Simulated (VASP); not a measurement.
System: MoSeS, a slab with vacuum.

```
Mo S Se
1.0
     3.25012    0.00000    0.00000
    -1.62506    2.81469    0.00000
     0.00000    0.00000   30.77512
Mo S Se
1 1 1
Direct
  0.33333 0.66667 0.29426
  0.66667 0.33333 0.34363
  0.66667 0.33333 0.23944
```

Base run:

- Program: VASP 6.6.1
- Functional: HSE06
- Potentials or basis: VASP PAW PBE potentials, release 64 (Mo_sv, S, Se)
- Cutoff: 400 eV
- k mesh: 6 × 6 × 1
- Occupations: gaussian, width 0.01 eV
- Spin: no spin polarisation

Its results: band gap on the k mesh 2.00 eV; largest force 0.312 eV/Å.

Task: The run is repeated on the same cell with these changes: functional from HSE06 to PBE0. What comes out?

Result: Band gap on the k mesh 2.69 eV; largest force 0.300 eV/Å.

Caveats: the PAW data sets were made with another functional, which shifts forces and pressure a little.

A k mesh can miss the band edges.

Wall-clock times with 3 atoms in the input: PBE0 single point, 22 min; HSE06 single point, 23 min. They ran on one MPI rank of AMD EPYC 7R13 (Zen 3). The times give a sense of scale, and aren't a controlled comparison. The hosts were shared, so the times are rough.
